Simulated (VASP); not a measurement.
CsPbBr3:

```
Pb Cs Br
1.0
     5.87000    0.00000    0.00000
     0.00000    5.87000    0.00000
     0.00000    0.00000    5.87000
Pb Cs Br
1 1 3
Cartesian
  2.9350 2.9350 2.9350
  0.0000 0.0000 0.0000
  2.9350 2.9350 0.0000
  2.9350 0.0000 2.9350
  0.0000 2.9350 2.9350
```

Base run:

```yaml
Program: VASP 6.6.1
Functional: PBE
Potentials_or_basis: VASP PAW PBE potentials, release 64 (Pb_d, Cs_sv, Br)
Cutoff: 500 eV
k_mesh: 4 × 4 × 4
Occupations: fermi-dirac, width 0.02 eV
Spin: no spin polarisation
```

Its results: band gap on the k mesh 1.53 eV; pressure 1.5 GPa.

Problem. The run is repeated on the same cell with these changes: k mesh from 4 × 4 × 4 to 2 × 2 × 2; occupations from fermi-dirac, width 0.02 eV to gaussian, width 0.01 eV. What comes out?

Solution. Band gap on the k mesh 1.47 eV; pressure 2.8 GPa.

Caveats: some runs use coarse meshes; spin-orbit coupling is left out, which moves the levels of the heavy elements.

A k mesh can miss the band edges.

Cost: of two timed runs behind this (PBE single point; inputs of 5 atoms), the shorter took 36 s of wall time and the longer 1.9 min, on one MPI rank of Intel Xeon (Emerald Rapids) or Intel Xeon 8481C. Launch command: `mpirun -np 1 vasp_std > vasp.out`. The hosts were shared with other jobs.
